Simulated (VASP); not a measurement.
# Bi (P6_3/mmc) in VASP: notebook

Bi is run at these levels: PBEsol; tasks: single point.

Program: VASP 6.6.1. These are calculated values, not measurements. Logs are shortened: lines on timing, memory, paths and dates and some standing lists are left out, and cuts for length are marked.

## (1) The cell of the first run

Symmetry: P6_3/mmc, No. 194, hexagonal system. Conventional cell: a = 3.559 Å, b = 3.559 Å, c = 11.869 Å, α = 90.00°, β = 90.00°, γ = 120.00°. Within 4.7 Å of Bi (site symmetry -3m) lie 12 Bi at 3.56 to 3.61 Å. Within 4.7 Å of Bi (site symmetry -6m2) lie 12 Bi at 3.56 to 3.61 Å.

This isn't the form of Bi at room conditions, which is rhombohedral.

## (2) Single point, PBEsol (32.56 Å³/atom)

Contents of INCAR:

```
  PREC = Accurate
  ENCUT = 520
  EDIFF = 1E-6
  ISMEAR = -1
  SIGMA = 0.1
  LREAL = False
  LASPH = True
  NELM = 60
  ALGO = Normal
  ISIF = 2
  LWAVE = False
  LCHARG = False
  GGA = PS
  NBANDS = 38
```

Contents of KPOINTS:

```
Automatic mesh
0
Gamma
  12 12 3
```

Contents of POSCAR:

```
Bi
1.0
    3.5594405229      0.0000000000      0.0000000000
   -1.7797202615      3.0825659161      0.0000000000
    0.0000000000      0.0000000000     11.8689403503
Bi
4
Direct
    0.0000000000      1.0000000000      0.0000000000
    0.0000000000      1.0000000000      0.5000000000
    0.3333333333      0.6666666667      0.2500000000
    0.6666666667      0.3333333333      0.7500000000
```

Potentials or basis: VASP PAW PBE potentials, release 64 (Bi_d).

Started as:

```
$ cat potpaw_PBE.64/Bi_d/POTCAR > POTCAR
$ mpirun -np 1 vasp_std > vasp.out
```

OUTCAR:

```text
PREC = Accurate
   ENCUT = 520
   EDIFF = 1E-6
   ISMEAR = -1
   LREAL = False
   LASPH = True
   NELM = 60
   ISIF = 2
   GGA = PS

 ion  position               nearest neighbor table
   1  0.000  0.000  0.000-   3 3.61   4 3.61   4 3.61   3 3.61   4 3.61   3 3.61
   2  0.000  0.000  0.500-   3 3.61   4 3.61   4 3.61   3 3.61   4 3.61   3 3.61
   3  0.333  0.667  0.250-   1 3.61   2 3.61   1 3.61   2 3.61   1 3.61   2 3.61
   4  0.667  0.333  0.750-   1 3.61   2 3.61   1 3.61   2 3.61   1 3.61   2 3.61

  LATTYP: Found a hexagonal cell.
 ALAT       =     3.5594405229
 C/A-ratio  =     3.3344960462

  Lattice vectors:

 A1 = (   3.5594405229,   0.0000000000,   0.0000000000)
 A2 = (  -1.7797202615,   3.0825659161,   0.0000000000)
 A3 = (   0.0000000000,   0.0000000000,  11.8689403503)

Analysis of symmetry for initial positions (statically):
=====================================================================
 Subroutine PRICEL returns:
 Original cell was already a primitive cell.

 Routine SETGRP: Setting up the symmetry group for a
 hexagonal supercell.

 Subroutine GETGRP returns: Found 24 space group operations
 (whereof 12 operations were pure point group operations)
 out of a pool of 24 trial point group operations.

The static configuration has the point symmetry D_3d.
 The point group associated with its full space group is D_6h.

Analysis of symmetry for dynamics (positions and initial velocities):
=====================================================================
 Subroutine PRICEL returns:
 Original cell was already a primitive cell.

 Routine SETGRP: Setting up the symmetry group for a
 hexagonal supercell.

 Subroutine GETGRP returns: Found 24 space group operations
 (whereof 12 operations were pure point group operations)
 out of a pool of 24 trial point group operations.

The dynamic configuration has the point symmetry D_3d.
 The point group associated with its full space group is D_6h.

 Subroutine INISYM returns: Found 24 space group operations
 (whereof 12 operations are pure point group operations),
 and found     1 'primitive' translations

----------------------------------------------------------------------------------------

                                     Primitive cell

  volume of cell :     130.2285

  direct lattice vectors                    reciprocal lattice vectors
     3.559440523  0.000000000  0.000000000     0.280943028  0.162202533  0.000000000
[... 90 lines left out ...]
   EDIFF  = 0.1E-05   stopping-criterion for ELM
   LREAL  =      F    real-space projection
   EDIFFG = 0.1E-04   stopping-criterion for IOM
   NSW    =      0    number of steps for IOM
   IBRION =     -1    ionic relax: 0-MD 1-quasi-New 2-CG
   NFREE  =      0    steps in history (QN), initial steepest desc. (CG)
   ISIF   =      2    stress and relaxation
   ISYM   =      2    0-nonsym 1-usesym 2-fastsym
   POTIM  = 0.5000    time-step for ionic-motion
   TEBEG  =    0.0;   TEEND  =   0.0 temperature during run
   PSTRESS=    0.0 pullay stress
   NELECT =      60.0000    total number of electrons
   NUPDOWN=      -1.0000    fix difference up-down
   EMIN   =  10.00;   EMAX   =-10.00  energy-range for DOS
   EFERMI =   0.00;   METHOD = LEGACY
   ISMEAR =    -1;   SIGMA  =   0.10  broadening in eV -4-tet -1-fermi 0-gaus
   EFERMI_NEDOS =   21; number of points for ismear=-14 and -15
   IALGO  =     38    algorithm
   IMIX   =      4    mixing-type and parameters
     AMIX     =   0.40;   BMIX     =  1.00
     AMIX_MAG =   1.60;   BMIX_MAG =  1.00
  volume/ion in A,a.u.               =      32.56       219.71
  Fermi-wavevector in a.u.,A,eV,Ry     =   1.264416  2.389399 21.752276  1.598747
  Thomas-Fermi vector in A             =   2.397722
   LORBIT       =      0    0 simple, 1 ext, 2 COOP (PROOUT), +10 PAW based schemes
   GGA     = PS    functional components
   LHFCALC =     F    Hartree Fock is set to
   AEXX    =    0.0000 exact exchange contribution
   IVDW    =     0    specifies the selected vdW correction
   LEPSILON=     F    determine dielectric tensor
   LRPA    =     F    only Hartree local field effects (RPA)
 non-spin polarized calculation
  energy-cutoff  :      520.00
  volume of cell :      130.23
 maximum number of plane-waves:      3561
 NGX is ok and might be reduce to    28

 number of electron      59.9999998 magnetization

 Free energy of the ion-electron system (eV)
  ---------------------------------------------------
  ext. energy  EPLUGINS =         0.00000000
  ---------------------------------------------------
  free energy    TOTEN  =       -16.69707186 eV

  energy without entropy =      -16.60907267  energy(sigma->0) =      -16.65307227

 E-fermi :   7.2687     XC(G=0): -10.2272

 val. band max:        7.2544927322   @ k =   0.1667   0.1667   0.0000
 cond. band min:       7.2771230931   @ k =   0.4167  -0.0000   0.0000
 fundamental gap:      0.0226303609
 Fermi energy:         7.2687389812

 k-point     1 :       0.0000    0.0000    0.0000
  band No.  band energies     occupation
      1     -15.7106      2.00000
      2     -15.7075      2.00000
      3     -15.7075      2.00000
      4     -15.7068      2.00000
      5     -15.7040      2.00000
      6     -15.7040      2.00000
[... 973 lines left out ...]
     37      12.6000      0.00000
     38      12.6555      0.00000

 [... further k-points ...]

------------------------ aborting loop because EDIFF is reached ----------------------------------------

  FORCE on cell =-STRESS in cart. coord.  units (eV):
  Direction    XX          YY          ZZ          XY          YZ          ZX
  --------------------------------------------------------------------------------------
  -------------------------------------------------------------------------------------
  Total       -3.3945514     -3.3945514     -2.9819520      0.0000000     -0.0000000      0.0000000
  in kB      -41.7625405    -41.7625405    -36.6864063      0.0000000     -0.0000000      0.0000000
  external PRESSURE =     -40.0704957 kB  Pullay stress =       0.0000000 kB

 VOLUME and BASIS-vectors are now :
 -----------------------------------------------------------------------------
  energy-cutoff  :      520.00
  volume of cell :      130.23
      direct lattice vectors                 reciprocal lattice vectors
     3.559440523  0.000000000  0.000000000     0.280943028  0.162202533  0.000000000
    -1.779720262  3.082565916  0.000000000     0.000000000  0.324405066  0.000000000
     0.000000000  0.000000000 11.868940350     0.000000000  0.000000000  0.084253520

 POSITION                                       TOTAL-FORCE (eV/Angst)
 -----------------------------------------------------------------------------------
      0.00000      0.00000      0.00000         0.000000      0.000000      0.000000
      0.00000      0.00000      5.93447         0.000000      0.000000      0.000000
     -0.00000      2.05504      2.96724         0.000000     -0.000000     -0.000000
      1.77972      1.02752      8.90171        -0.000000      0.000000     -0.000000
 -----------------------------------------------------------------------------------
    total drift:                                0.000000     -0.000000      0.000000

  FREE ENERGIE OF THE ION-ELECTRON SYSTEM (eV)
  ---------------------------------------------------
  free  energy   TOTEN  =       -16.6970718575 eV

  energy  without entropy=      -16.6090726738  energy(sigma->0) =      -16.65307227
```

OSZICAR:

```text
N       E                     dE             d eps       ncg     rms          rms(c)
DAV:   1     0.712359573328E+03    0.71236E+03   -0.31242E+04  2888   0.194E+03
DAV:   2     0.609613873442E+02   -0.65140E+03   -0.63945E+03  2894   0.542E+02
DAV:   3    -0.131182313273E+02   -0.74080E+02   -0.72112E+02  3384   0.198E+02
DAV:   4    -0.165400585375E+02   -0.34218E+01   -0.34069E+01  3218   0.442E+01
DAV:   5    -0.167317623906E+02   -0.19170E+00   -0.19169E+00  4182   0.952E+00    0.944E-01
DAV:   6    -0.167039757013E+02    0.27787E-01   -0.85689E-02  3620   0.247E+00    0.553E-01
DAV:   7    -0.166971270886E+02    0.68486E-02   -0.35603E-02  3506   0.156E+00    0.182E-01
DAV:   8    -0.166970589482E+02    0.68140E-04   -0.25059E-03  3274   0.513E-01    0.171E-02
DAV:   9    -0.166970716782E+02   -0.12730E-04   -0.10743E-04  4478   0.927E-02    0.841E-03
DAV:  10    -0.166970718575E+02   -0.17930E-06   -0.47902E-06  3040   0.172E-02
   1 F= -.16697072E+02 E0= -.16653072E+02  d E =-.879992E-01
```

stdout:

```text
POSCAR found type information on POSCAR Bi
 POSCAR found :  1 types and       4 ions
 scaLAPACK will be used
 -----------------------------------------------------------------------------
|                                                                             |
|                                                                             |
|     You enforced a specific xc type in the INCAR file but a different       |
|     I HOPE YOU KNOW WHAT YOU ARE DOING!                                     |
|                                                                             |
 -----------------------------------------------------------------------------

 LDA part: xc-table for (Slater+PW92), standard interpolation
 POSCAR, INCAR and KPOINTS ok, starting setup
 FFT: planning ... GRIDC
 FFT: planning ... GRID_SOFT
 FFT: planning ... GRID
 WAVECAR not read
 entering main loop
```

It took 2.9 min on 1 thread of Intel Xeon 6975P-C (Granite Rapids), shared host; peak memory 0.31 GiB.

Results:

- Free energy: -16.6971 eV
- Pressure: -4.0 GPa
- Band gap on the k mesh: zero (bands 30 and 31 overlap by 5.84 eV)

Stress tensor (GPa, compression positive):
```
-4.18  0.00  0.00
 0.00 -4.18  0.00
 0.00  0.00 -3.67
```

Levels at points of the mesh, in eV from the Fermi level:
```tsv
k point	band 27	band 28	band 29	band 30	band 31	band 32	band 33	band 34
(0.00, 0.00, 0.00)	-1.26	3.37	3.37	3.99	3.99	4.01	4.01	4.43
(0.50, 0.00, 0.00)	-3.73	-3.32	-1.39	-0.71	0.50	1.38	1.56	1.57
```

Caveat: the cell stands under tension; the PAW data sets were made with another functional, which shifts forces and pressure a little; spin-orbit coupling is left out, which moves the levels of the heavy elements.

(Continued in part 2 of 2.)

The gap in the log of VASP goes by the Fermi energy; the results here count the filled bands.